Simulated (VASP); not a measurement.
# TiSi2 (Fddd) in VASP: single point with PBE

Aim: the single point of TiSi2 with PBE.

Program: VASP 6.6.1. These are calculated values, not measurements. Logs are shortened: lines on timing, memory, paths and dates and some standing lists are left out, and cuts for length are marked.

## 1. The cell of the first run

Symmetry: Fddd, No. 70, orthorhombic system. Conventional cell: a = 4.773 Å, b = 8.236 Å, c = 8.523 Å, α = 90.00°, β = 90.00°, γ = 90.00°. Within 3.3 Å of Ti (site symmetry 222) lie 10 Si at 2.54 to 2.75 Å and 4 Ti at 3.19 Å. Si (site symmetry 2) has 5 Ti at 2.54 to 2.75 Å and 9 Si at 2.54 to 3.19 Å within 3.3 Å.

## 2. Single point, PBE

INCAR reads:

```
PREC     = Accurate       # precision mode
ENCUT    = 520            # plane-wave cutoff, eV
EDIFF    = 1E-7           # SCF threshold, eV
ISMEAR   = 0              # smearing method
SIGMA    = 0.05           # smearing width, eV
LREAL    = False          # projectors in reciprocal space
LASPH    = True           # aspherical terms in the spheres
NELM     = 60             # most SCF steps
ALGO     = Normal         # electronic algorithm
ISIF     = 2              # what is computed and relaxed
LWAVE    = False          # write WAVECAR
LCHARG   = True           # write CHGCAR
GGA      = PE             # functional
LELF     = True           # ELF
LVHAR    = True         
NBANDS   = 29             # bands
```

KPOINTS reads:

```
regular mesh
0
Gamma
  10 10 10
```

POSCAR reads:

```
TiSi2
1.0
    0.0000000000      4.1180000000      4.2615000000
    2.3865000000      0.0000000000      4.2615000000
    2.3865000000      4.1180000000      0.0000000000
Ti Si
2 4
Direct
    0.7500000000      0.7500000000      0.7500000000
    0.5000000000      0.5000000000      0.5000000000
    0.0830000000      0.4170000000      0.0830000000
    0.4170000000      0.0830000000      0.4170000000
    0.1670000000      0.8330000000      0.1670000000
    0.8330000000      0.1670000000      0.8330000000
```

Potentials or basis: VASP PAW PBE potentials, release 64 (Ti_sv, Si).

Command:

```sh
> cat potpaw_PBE.64/Ti_sv/POTCAR potpaw_PBE.64/Si/POTCAR > POTCAR
> mpirun -np 1 vasp_std > vasp.out
```

OUTCAR:

```text
PREC = Accurate
   ENCUT = 520
   EDIFF = 1E-7
   ISMEAR = 0
   LREAL = False
   LASPH = True
   NELM = 60
   ISIF = 2
   GGA = PE

 ion  position               nearest neighbor table
   1  0.750  0.750  0.750-   6 2.54   5 2.54   6 2.54   5 2.54   3 2.74   4 2.74   4 2.75   4 2.75
                             3 2.75   3 2.75
   2  0.500  0.500  0.500-   3 2.54   4 2.54   3 2.54   4 2.54   5 2.74   6 2.74   5 2.75   5 2.75
                             6 2.75   6 2.75
   3  0.083  0.417  0.083-   2 2.54   2 2.54   5 2.54   5 2.54   1 2.74   4 2.75   4 2.75   4 2.75
                             1 2.75   1 2.75
   4  0.417  0.083  0.417-   2 2.54   2 2.54   6 2.54   6 2.54   1 2.74   3 2.75   3 2.75   3 2.75
                             1 2.75   1 2.75
   5  0.167  0.833  0.167-   1 2.54   1 2.54   3 2.54   3 2.54   2 2.74   6 2.75   6 2.75   6 2.75
                             2 2.75   2 2.75
   6  0.833  0.167  0.833-   1 2.54   1 2.54   4 2.54   4 2.54   2 2.74   5 2.75   5 2.75   5 2.75
                             2 2.75   2 2.75

  LATTYP: Found a face centered orthorhombic cell.
 ALAT       =     4.7730000000
 B/A-ratio  =     1.7255394930
 C/A-ratio  =     1.7856693903

  Lattice vectors:

 A1 = (   0.0000000000,   4.1180000000,   4.2615000000)
 A2 = (   2.3865000000,   0.0000000000,   4.2615000000)
 A3 = (   2.3865000000,   4.1180000000,   0.0000000000)

Analysis of symmetry for initial positions (statically):
=====================================================================
 Subroutine PRICEL returns:
 Original cell was already a primitive cell.

 Routine SETGRP: Setting up the symmetry group for a
 face centered orthorhombic supercell.

 Subroutine GETGRP returns: Found  8 space group operations
 (whereof  4 operations were pure point group operations)
 out of a pool of  8 trial point group operations.

The static configuration has the point symmetry D_2 .
 The point group associated with its full space group is D_2h.

Analysis of symmetry for dynamics (positions and initial velocities):
=====================================================================
 Subroutine PRICEL returns:
 Original cell was already a primitive cell.

 Routine SETGRP: Setting up the symmetry group for a
 face centered orthorhombic supercell.

 Subroutine GETGRP returns: Found  8 space group operations
 (whereof  4 operations were pure point group operations)
 out of a pool of  8 trial point group operations.

The dynamic configuration has the point symmetry D_2 .
 The point group associated with its full space group is D_2h.

 Subroutine INISYM returns: Found  8 space group operations
 (whereof  4 operations are pure point group operations),
[... 110 lines left out ...]
   ISIF   =      2    stress and relaxation
   ISYM   =      2    0-nonsym 1-usesym 2-fastsym
   POTIM  = 0.5000    time-step for ionic-motion
   TEBEG  =    0.0;   TEEND  =   0.0 temperature during run
   PSTRESS=    0.0 pullay stress
   NELECT =      40.0000    total number of electrons
   NUPDOWN=      -1.0000    fix difference up-down
   EMIN   =  10.00;   EMAX   =-10.00  energy-range for DOS
   EFERMI =   0.00;   METHOD = LEGACY
   ISMEAR =     0;   SIGMA  =   0.05  broadening in eV -4-tet -1-fermi 0-gaus
   EFERMI_NEDOS =   21; number of points for ismear=-14 and -15
   IALGO  =     38    algorithm
   IMIX   =      4    mixing-type and parameters
     AMIX     =   0.40;   BMIX     =  1.00
     AMIX_MAG =   1.60;   BMIX_MAG =  1.00
  volume/ion in A,a.u.               =      13.96        94.21
  Fermi-wavevector in a.u.,A,eV,Ry     =   1.279621  2.418133 22.278591  1.637430
  Thomas-Fermi vector in A             =   2.412096
   LORBIT       =      0    0 simple, 1 ext, 2 COOP (PROOUT), +10 PAW based schemes
   GGA     = PE    functional components
   LHFCALC =     F    Hartree Fock is set to
   AEXX    =    0.0000 exact exchange contribution
   IVDW    =     0    specifies the selected vdW correction
   LEPSILON=     F    determine dielectric tensor
   LRPA    =     F    only Hartree local field effects (RPA)
 non-spin polarized calculation
 Gauss-broadening in eV      SIGMA  =   0.05
  energy-cutoff  :      520.00
  volume of cell :       83.76
 maximum number of plane-waves:      2280
 NGX is ok and might be reduce to    48

 number of electron      40.0000003 magnetization

 Free energy of the ion-electron system (eV)
  ---------------------------------------------------
  ext. energy  EPLUGINS =         0.00000000
  ---------------------------------------------------
  free energy    TOTEN  =       -40.68369612 eV

  energy without entropy =      -40.68143347  energy(sigma->0) =      -40.68256480

 E-fermi :  10.2070     XC(G=0): -11.7436

 val. band max:       10.2054990829   @ k =  -0.3000  -0.0000   0.2000
 cond. band min:      10.2185801610   @ k =  -0.3000   0.4000   0.3000
 fundamental gap:      0.0130810781
 Fermi energy:        10.2070101430

 k-point     1 :       0.0000    0.0000    0.0000
  band No.  band energies     occupation
      1     -46.0380      2.00000
      2     -46.0092      2.00000
      3     -22.4259      2.00000
      4     -22.4099      2.00000
      5     -22.3307      2.00000
      6     -22.3158      2.00000
[... 757 lines left out ...]
     28      14.2400      0.00000
     29      14.4261      0.00000

 [... further k-points ...]

------------------------ aborting loop because EDIFF is reached ----------------------------------------

  FORCE on cell =-STRESS in cart. coord.  units (eV):
  Direction    XX          YY          ZZ          XY          YZ          ZX
  --------------------------------------------------------------------------------------
  -------------------------------------------------------------------------------------
  Total        1.5391713      0.8996337      1.0552040      0.0000000      0.0000000      0.0000000
  in kB       29.4413189     17.2082226     20.1839764      0.0000000      0.0000000      0.0000000
  external PRESSURE =      22.2778393 kB  Pullay stress =       0.0000000 kB

 VOLUME and BASIS-vectors are now :
 -----------------------------------------------------------------------------
  energy-cutoff  :      520.00
  volume of cell :       83.76
      direct lattice vectors                 reciprocal lattice vectors
     0.000000000  4.118000000  4.261500000    -0.209511837  0.121418164  0.117329579
     2.386500000  0.000000000  4.261500000     0.209511837 -0.121418164  0.117329579
     2.386500000  4.118000000  0.000000000     0.209511837  0.121418164 -0.117329579

 POSITION                                       TOTAL-FORCE (eV/Angst)
 -----------------------------------------------------------------------------------
      3.57975      6.17700      6.39225        -0.000000     -0.000000      0.000000
      2.38650      4.11800      4.26150         0.000000     -0.000000     -0.000000
      1.19325      0.68359      2.13075         0.000000      0.199530     -0.000000
      1.19325      3.43441      2.13075         0.000000     -0.199530     -0.000000
      2.38650      1.37541      4.26150        -0.000000     -0.199530     -0.000000
      2.38650      6.86059      4.26150        -0.000000      0.199530     -0.000000
 -----------------------------------------------------------------------------------
    total drift:                               -0.000000     -0.000000      0.000000

  FREE ENERGIE OF THE ION-ELECTRON SYSTEM (eV)
  ---------------------------------------------------
  free  energy   TOTEN  =       -40.6836961177 eV

  energy  without entropy=      -40.6814334737  energy(sigma->0) =      -40.68256480
```

OSZICAR:

```text
N       E                     dE             d eps       ncg     rms          rms(c)
DAV:   1     0.389828906626E+03    0.38983E+03   -0.18760E+04  9926   0.147E+03
DAV:   2     0.197153749151E+01   -0.38786E+03   -0.37722E+03  9973   0.430E+02
DAV:   3    -0.406608852676E+02   -0.42632E+02   -0.41770E+02 16536   0.120E+02
DAV:   4    -0.440271373190E+02   -0.33663E+01   -0.33482E+01 14119   0.300E+01
DAV:   5    -0.442270365730E+02   -0.19990E+00   -0.19984E+00 15092   0.626E+00    0.187E+01
DAV:   6    -0.413193922591E+02    0.29076E+01   -0.31711E+01 14067   0.401E+01    0.694E+00
DAV:   7    -0.407629335588E+02    0.55646E+00   -0.61054E+00 13450   0.184E+01    0.523E+00
DAV:   8    -0.406984395396E+02    0.64494E-01   -0.77213E-01 13624   0.690E+00    0.131E+00
DAV:   9    -0.406828855498E+02    0.15554E-01   -0.14508E-01 13515   0.317E+00    0.512E-01
DAV:  10    -0.406839700040E+02   -0.10845E-02   -0.62112E-03 13321   0.582E-01    0.235E-01
DAV:  11    -0.406838467165E+02    0.12329E-03   -0.54503E-03 15251   0.550E-01    0.157E-01
DAV:  12    -0.406836972422E+02    0.14947E-03   -0.11457E-03 13693   0.265E-01    0.149E-02
DAV:  13    -0.406836967979E+02    0.44428E-06   -0.26962E-05 12570   0.446E-02    0.146E-02
DAV:  14    -0.406836963267E+02    0.47119E-06   -0.23411E-06 13274   0.129E-02    0.362E-03
DAV:  15    -0.406836961020E+02    0.22472E-06   -0.93123E-07 12329   0.675E-03    0.455E-04
DAV:  16    -0.406836961177E+02   -0.15759E-07   -0.45231E-08  7511   0.163E-03
   1 F= -.40683696E+02 E0= -.40682565E+02  d E =-.226264E-02
```

Wall time 8.4 min (1 thread of Intel Xeon 8481C, shared host); peak memory 0.48 GiB.

Results:

* Free energy: -40.6837 eV
* Pressure: 2.2 GPa
* Largest force: 0.200 eV/Å
* Band gap on the k mesh: zero (bands 20 and 21 overlap by 1.86 eV)

Forces in eV/Å, atoms in the order of the input:
```
Ti   0.000  0.000  0.000
Ti   0.000  0.000  0.000
Si   0.000  0.200  0.000
Si   0.000 -0.200  0.000
Si   0.000 -0.200  0.000
Si   0.000  0.200  0.000
```

Levels at points of the mesh, in eV from the Fermi level:
```tsv
k point	band 16	band 17	band 18	band 19	band 20	band 21	band 22	band 23	band 24	band 25
(0.00, 0.00, 0.00)	-2.62	-2.24	-1.94	-1.71	-1.50	-0.92	2.03	3.21	3.31	3.39
(0.50, 0.00, 0.00)	-2.48	-1.97	-1.08	-0.04	0.18	1.05	1.36	1.78	2.26	2.67
(0.50, 0.50, 0.00)	-2.99	-1.60	-1.60	-1.02	-1.02	0.82	0.82	3.23	3.23	3.43
(0.50, 0.00, 0.50)	-2.41	-2.40	-2.40	-0.84	-0.84	1.27	1.27	3.29	3.29	3.40
(0.00, 0.50, 0.50)	-1.27	-1.25	-1.25	-0.65	-0.65	0.94	0.94	2.29	2.29	3.07
```
